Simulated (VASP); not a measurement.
Set up this calculation in VASP 6.6.1, as the native input.

```
Task                   : single point
Functional             : LDA
Potentials or basis    : VASP PAW LDA potentials, release 64 (Cu, O)
Cutoff                 : 520 eV
k mesh                 : 14 × 14 × 14
Occupations            : gaussian, width 0.15 eV
Spin                   : no spin polarisation
Dipole correction      : no
Further INCAR settings : ALGO = Normal; EDIFF = 1e-07; NBANDS = 30
```

The structure of Cu3O2 lies in POSCAR:

```
Cu3O2
1.0
   -1.9941000000      1.9941000000      3.7799000000
    1.9941000000     -1.9941000000      3.7799000000
    1.9941000000      1.9941000000     -3.7799000000
Cu O
3 2
Direct
    0.2500000000      0.7500000000      0.5000000000
    0.7500000000      0.2500000000      0.5000000000
    0.0000000000      0.0000000000      0.0000000000
    0.0000000000      0.5000000000      0.5000000000
    0.5000000000      0.0000000000      0.5000000000
```

These files were run (other wordings do the same):

INCAR

```
  ALGO = Normal
  EDIFF = 1E-7
  ENCUT = 520
  ISIF = 2
  ISMEAR = 0
  LASPH = T
  LCHARG = F
  LREAL = F
  LWAVE = F
  NBANDS = 30
  NELM = 60
  PREC = Accurate
  SIGMA = 0.15
```

KPOINTS

```
k-points
0
Gamma
  14 14 14
```

Potentials or basis: VASP PAW LDA potentials, release 64 (Cu, O).

Run with:

```sh
$ cat potpaw_LDA.64/Cu/POTCAR potpaw_LDA.64/O/POTCAR > POTCAR
$ mpirun -np 1 vasp_std > vasp.out
```

It gave:

- Pressure: -13.8 GPa
- Band gap on the k mesh: zero (an odd number of electrons rules out a gap without spin polarisation)

Caveat: the stress differs along the axes, from -25 to -8 GPa.

Run time: 9.2 min on 1 thread of Intel(R) Xeon(R) Platinum 8375C CPU @ 2.90GHz (Ice Lake) (shared host), peak memory 0.43 GiB.
